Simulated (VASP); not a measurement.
# Zn (P6/mmm) in VASP: single point with PBE

Aim: the single point of Zn with PBE.

All numbers are computed with VASP 6.6.1; they aren't measurements. Logs are shortened: lines on timing, memory, paths and dates and some standing lists are left out, and cuts for length are marked.

### Step 1. The cell of the first run

The structure is hexagonal, space group P6/mmm (No. 191). Conventional cell: a = 4.172 Å, b = 4.172 Å, c = 2.531 Å, α = 90.00°, β = 90.00°, γ = 120.00°. Zn (site symmetry 6/mmm) has 14 Zn at 2.53 to 2.72 Å within 3.3 Å. Zn (site symmetry -6m2) has 11 Zn at 2.41 to 2.72 Å within 3.2 Å.

This isn't the form of Zn at room conditions, which is hcp.

### Step 2. Single point, PBE

File INCAR:

```
SYSTEM = Zn
PREC     = Accurate       ! precision mode
ENCUT    = 520            ! plane-wave cutoff, eV
EDIFF    = 1E-6           ! SCF threshold, eV
ISMEAR   = -1             ! smearing method
SIGMA    = 0.08           ! smearing width, eV
LREAL    = .FALSE.        ! projectors in reciprocal space
LASPH    = .TRUE.         ! aspherical terms in the spheres
NELM     = 80             ! most SCF steps
ALGO     = Normal         ! electronic algorithm
ISIF     = 2              ! what is computed and relaxed
LWAVE    = .FALSE.        ! write WAVECAR
LCHARG   = .TRUE.         ! write CHGCAR
GGA      = PE             ! functional
LELF     = .TRUE.         ! ELF
LVHAR    = .TRUE.       
NBANDS   = 25             ! bands
```

File KPOINTS:

```
Automatic mesh
0
G
  9 9 12
  0 0 0
```

File POSCAR:

```
Zn
1.0
    4.1717017324      0.0000000000      0.0000000000
   -2.0858508662      3.6127996773      0.0000000000
    0.0000000000      0.0000000000      2.5305722345
Zn
3
Direct
    0.0000000000      0.0000000000      0.0000000000
    0.3333333333      0.6666666667      0.5000000000
    0.6666666667      0.3333333333      0.5000000000
```

Potentials or basis: VASP PAW PBE potentials, release 64 (Zn).

The run is started by

```sh
$ cat potpaw_PBE.64/Zn/POTCAR > POTCAR
$ mpirun -np 1 vasp_std > vasp.out
```

OUTCAR:

```text
SYSTEM = Zn
   PREC = Accurate
   ENCUT = 520
   EDIFF = 1E-6
   ISMEAR = -1
   LREAL = .FALSE.
   LASPH = .TRUE.
   NELM = 80
   ISIF = 2
   GGA = PE

 ion  position               nearest neighbor table
   1  0.000  0.000  0.000-   2 2.72   3 2.72   2 2.72   3 2.72   3 2.72   3 2.72   2 2.72   2 2.72
                             3 2.72   3 2.72   2 2.72   2 2.72
   2  0.333  0.667  0.500-   3 2.41   3 2.41   3 2.41   1 2.72   1 2.72   1 2.72   1 2.72   1 2.72
                             1 2.72
   3  0.667  0.333  0.500-   2 2.41   2 2.41   2 2.41   1 2.72   1 2.72   1 2.72   1 2.72   1 2.72
                             1 2.72

  LATTYP: Found a hexagonal cell.
 ALAT       =     4.1717017324
 C/A-ratio  =     0.6066043061

  Lattice vectors:

 A1 = (   4.1717017324,   0.0000000000,   0.0000000000)
 A2 = (  -2.0858508662,   3.6127996773,   0.0000000000)
 A3 = (   0.0000000000,   0.0000000000,   2.5305722345)

Analysis of symmetry for initial positions (statically):
=====================================================================
 Subroutine PRICEL returns:
 Original cell was already a primitive cell.

 Routine SETGRP: Setting up the symmetry group for a
 hexagonal supercell.

 Subroutine GETGRP returns: Found 24 space group operations
 (whereof 24 operations were pure point group operations)
 out of a pool of 24 trial point group operations.

The static configuration has the point symmetry D_6h.

Analysis of symmetry for dynamics (positions and initial velocities):
=====================================================================
 Subroutine PRICEL returns:
 Original cell was already a primitive cell.

 Routine SETGRP: Setting up the symmetry group for a
 hexagonal supercell.

 Subroutine GETGRP returns: Found 24 space group operations
 (whereof 24 operations were pure point group operations)
 out of a pool of 24 trial point group operations.

The dynamic configuration has the point symmetry D_6h.

 Subroutine INISYM returns: Found 24 space group operations
 (whereof 24 operations are pure point group operations),
 and found     1 'primitive' translations

----------------------------------------------------------------------------------------

                                     Primitive cell

  volume of cell :      38.1396

  direct lattice vectors                    reciprocal lattice vectors
     4.171701732  0.000000000  0.000000000     0.239710330  0.138396824  0.000000000
    -2.085850866  3.612799677  0.000000000     0.000000000  0.276793647  0.000000000
     0.000000000  0.000000000  2.530572235     0.000000000  0.000000000  0.395167538

  length of vectors
     4.171701732  4.171701732  2.530572235     0.276793647  0.276793647  0.395167538

  position of ions in fractional coordinates (direct lattice)
     0.000000000  0.000000000  0.000000000
     0.333333333  0.666666667  0.500000000
     0.666666667  0.333333333  0.500000000

  ion indices of the primitive-cell ions
   primitive index   ion index
                 1           1
                 2           2
                 3           3

----------------------------------------------------------------------------------------

 KPOINTS: Automatic mesh

Automatic generation of k-mesh.
 Grid dimensions read from file:
 generate k-points for:    9    9   12

 Generating k-lattice:

  Cartesian coordinates                     Fractional coordinates (reciprocal lattice)
     0.026634481  0.015377425  0.000000000     0.111111111  0.000000000  0.000000000
     0.000000000  0.030754850  0.000000000     0.000000000  0.111111111  0.000000000
     0.000000000  0.000000000  0.032930628     0.000000000  0.000000000  0.083333333

  Length of vectors
     0.030754850  0.030754850  0.032930628

  Shift w.r.t. Gamma in fractional coordinates (k-lattice)
     0.000000000  0.000000000  0.000000000

 Subroutine IBZKPT returns following result:
 ===========================================

 Found     84 irreducible k-points:

 Following reciprocal coordinates:
            Coordinates               Weight
  0.000000  0.000000  0.000000      1.000000
  0.111111 -0.000000  0.000000      6.000000
  0.222222 -0.000000  0.000000      6.000000
  0.333333  0.000000  0.000000      6.000000
  0.444444 -0.000000  0.000000      6.000000
  0.111111  0.111111  0.000000      6.000000
[... 16 lines left out ...]
  0.333333  0.222222  0.083333     24.000000
  0.333333  0.333333  0.083333      4.000000
 [... further k-points ...]
   k-points           NKPTS =     84   k-points in BZ     NKDIM =     84   number of bands    NBANDS=     25
   number of dos      NEDOS =    301   number of ions     NIONS =      3
   total plane-waves  NPLWV =  20480
   dimension x,y,z NGX =    32 NGY =   32 NGZ =   20
   dimension x,y,z NGXF=    64 NGYF=   64 NGZF=   40
   ions per type =               3
   NGX,Y,Z   is equivalent  to a cutoff of  12.75, 12.75, 13.14 a.u.
   NGXF,Y,Z  is equivalent  to a cutoff of  25.50, 25.50, 26.28 a.u.
 SYSTEM =  Zn
   PREC   = accura    normal or accurate (medium, high low for compatibility)
   ISTART =      0    job   : 0-new  1-cont  2-samecut
   ICHARG =      2    charge: 1-file 2-atom 10-const
   ISPIN  =      1    spin polarized calculation?
   LNONCOLLINEAR =      F non collinear calculations
   LSORBIT =      F    spin-orbit coupling
   LASPH  =      T    aspherical Exc in radial PAW
   ENCUT  =  520.0 eV  38.22 Ry    6.18 a.u.   7.76  7.76  4.71*2*pi/ulx,y,z
   NELM   =     80;   NELMIN=  2; NELMDL= -5     # of ELM steps
   EDIFF  = 0.1E-05   stopping-criterion for ELM
   LREAL  =      F    real-space projection
   EDIFFG = 0.1E-04   stopping-criterion for IOM
   NSW    =      0    number of steps for IOM
   IBRION =     -1    ionic relax: 0-MD 1-quasi-New 2-CG
   NFREE  =      0    steps in history (QN), initial steepest desc. (CG)
   ISIF   =      2    stress and relaxation
   ISYM   =      2    0-nonsym 1-usesym 2-fastsym
   POTIM  = 0.5000    time-step for ionic-motion
   TEBEG  =    0.0;   TEEND  =   0.0 temperature during run
   PSTRESS=    0.0 pullay stress
   NELECT =      36.0000    total number of electrons
   NUPDOWN=      -1.0000    fix difference up-down
   EMIN   =  10.00;   EMAX   =-10.00  energy-range for DOS
   EFERMI =   0.00;   METHOD = LEGACY
   ISMEAR =    -1;   SIGMA  =   0.08  broadening in eV -4-tet -1-fermi 0-gaus
   EFERMI_NEDOS =   21; number of points for ismear=-14 and -15
   IALGO  =     38    algorithm
   IMIX   =      4    mixing-type and parameters
     AMIX     =   0.40;   BMIX     =  1.00
     AMIX_MAG =   1.60;   BMIX_MAG =  1.00
  volume/ion in A,a.u.               =      12.71        85.79
  Fermi-wavevector in a.u.,A,eV,Ry     =   1.605895  3.034701 35.088031  2.578898
  Thomas-Fermi vector in A             =   2.702168
   LORBIT       =      0    0 simple, 1 ext, 2 COOP (PROOUT), +10 PAW based schemes
   GGA     = PE    functional components
   LHFCALC =     F    Hartree Fock is set to
   AEXX    =    0.0000 exact exchange contribution
   IVDW    =     0    specifies the selected vdW correction
   LEPSILON=     F    determine dielectric tensor
   LRPA    =     F    only Hartree local field effects (RPA)
 non-spin polarized calculation
  energy-cutoff  :      520.00
  volume of cell :       38.14
 maximum number of plane-waves:      1052
 NGX is ok and might be reduce to    32

 number of electron      36.0000008 magnetization

 Free energy of the ion-electron system (eV)
  ---------------------------------------------------
  ext. energy  EPLUGINS =         0.00000000
  ---------------------------------------------------
  free energy    TOTEN  =        -2.55067358 eV

  energy without entropy =       -2.53768557  energy(sigma->0) =       -2.54417958

 E-fermi :   4.8374     XC(G=0): -12.5303

 val. band max:        4.8070086168   @ k =   0.3333   0.0000   0.5000
 cond. band min:       4.8733698591   @ k =   0.4444  -0.0000   0.2500
 fundamental gap:      0.0663612423
 Fermi energy:         4.8373721164

 k-point     1 :       0.0000    0.0000    0.0000
  band No.  band energies     occupation
      1      -7.4125      2.00000
      2      -4.6408      2.00000
      3      -3.9613      2.00000
      4      -3.9002      2.00000
      5      -3.9002      2.00000
      6      -3.8447      2.00000
[... 17 lines left out ...]
     24      20.1992      0.00000
     25      26.8728      0.00000

 k-point     2 :       0.1111   -0.0000    0.0000
  band No.  band energies     occupation
      1      -7.2642      2.00000
      2      -4.6209      2.00000
      3      -4.1121      2.00000
      4      -4.0208      2.00000
      5      -3.9889      2.00000
      6      -3.8695      2.00000
[... 17 lines left out ...]
     24      20.2705      0.00000
     25      24.4691      0.00000

 k-point     3 :       0.2222   -0.0000    0.0000
  band No.  band energies     occupation
      1      -6.8277      2.00000
      2      -4.5854      2.00000
      3      -4.3488      2.00000
      4      -4.1036      2.00000
      5      -4.0757      2.00000
      6      -3.9110      2.00000
[... 17 lines left out ...]
     24      20.4267      0.00000
     25      21.3210      0.00000

 k-point     4 :       0.3333    0.0000    0.0000
  band No.  band energies     occupation
      1      -6.1384      2.00000
      2      -4.6714      2.00000
      3      -4.4055      2.00000
      4      -4.1925      2.00000
      5      -4.1286      2.00000
      6      -3.9897      2.00000
[... 17 lines left out ...]
     24      18.3595      0.00000
     25      18.4782      0.00000
[... 477 lines left out ...]
 k-point    22 :       0.2222    0.2222    0.0833
  band No.  band energies     occupation
      1      -5.6340      2.00000
      2      -4.6495      2.00000
      3      -4.4629      2.00000
      4      -4.2684      2.00000
      5      -4.0431      2.00000
      6      -3.8958      2.00000
[... 17 lines left out ...]
     24      15.5601      0.00000
     25      19.3634      0.00000

 k-point    23 :       0.3333    0.2222    0.0833
  band No.  band energies     occupation
      1      -5.0466      2.00000
      2      -4.7257      2.00000
      3      -4.5752      2.00000
      4      -4.1711      2.00000
      5      -4.0896      2.00000
      6      -3.9444      2.00000
[... 17 lines left out ...]
     24      17.4567      0.00000
     25      18.3629      0.00000

 k-point    24 :       0.3333    0.3333    0.0833
  band No.  band energies     occupation
      1      -4.9457      2.00000
      2      -4.6455      2.00000
      3      -4.6455      2.00000
      4      -4.1160      2.00000
      5      -4.1160      2.00000
      6      -3.9528      2.00000
[... 17 lines left out ...]
     24      17.5739      0.00000
     25      19.4856      0.00000

 [... further k-points ...]

------------------------ aborting loop because EDIFF is reached ----------------------------------------

  FORCE on cell =-STRESS in cart. coord.  units (eV):
  Direction    XX          YY          ZZ          XY          YZ          ZX
  --------------------------------------------------------------------------------------
  -------------------------------------------------------------------------------------
  Total        5.3750884      5.3750884      5.3601075      0.0000000     -0.0000000      0.0000000
  in kB      225.7981228    225.7981228    225.1688013      0.0000000     -0.0000000      0.0000000
  external PRESSURE =     225.5883489 kB  Pullay stress =       0.0000000 kB

 VOLUME and BASIS-vectors are now :
 -----------------------------------------------------------------------------
  energy-cutoff  :      520.00
  volume of cell :       38.14
      direct lattice vectors                 reciprocal lattice vectors
     4.171701732  0.000000000  0.000000000     0.239710330  0.138396824  0.000000000
    -2.085850866  3.612799677  0.000000000     0.000000000  0.276793647  0.000000000
     0.000000000  0.000000000  2.530572235     0.000000000  0.000000000  0.395167538

 POSITION                                       TOTAL-FORCE (eV/Angst)
 -----------------------------------------------------------------------------------
      0.00000      0.00000      0.00000        -0.000000      0.000000      0.000000
     -0.00000      2.40853      1.26529         0.000000      0.000000      0.000000
      2.08585      1.20427      1.26529        -0.000000      0.000000      0.000000
 -----------------------------------------------------------------------------------
    total drift:                               -0.000000      0.000000     -0.000000

  FREE ENERGIE OF THE ION-ELECTRON SYSTEM (eV)
  ---------------------------------------------------
  free  energy   TOTEN  =        -2.5506735755 eV

  energy  without entropy=       -2.5376855748  energy(sigma->0) =       -2.54417958
```

Run time: 78 s. Hardware: 1 thread of Intel Xeon 8259CL, shared host; peak memory 0.19 GiB.

What came out:

| Item | Value |
| --- | --- |
| Free energy | -2.5507 eV |
| Pressure | 22.6 GPa |
| Band gap on the k mesh | zero (bands 18 and 19 overlap by 5.56 eV) |

Levels at points of the mesh, in eV from the Fermi level:
| k point | band 14 | band 15 | band 16 | band 17 | band 18 | band 19 | band 20 | band 21 | band 22 | band 23 |
| --- | --- | --- | --- | --- | --- | --- | --- | --- | --- | --- |
| (0.00, 0.00, 0.00) | -8.12 | -7.59 | -7.59 | 0.39 | 0.39 | 0.43 | 0.43 | 1.42 | 1.57 | 10.64 |
| (0.00, 0.00, 0.50) | -7.67 | -7.40 | -5.13 | -4.82 | 4.47 | 4.51 | 4.51 | 5.58 | 5.89 | 5.89 |

Caveat: the cell stands under pressure.

The gap in the log of VASP goes by the Fermi energy; the results here count the filled bands.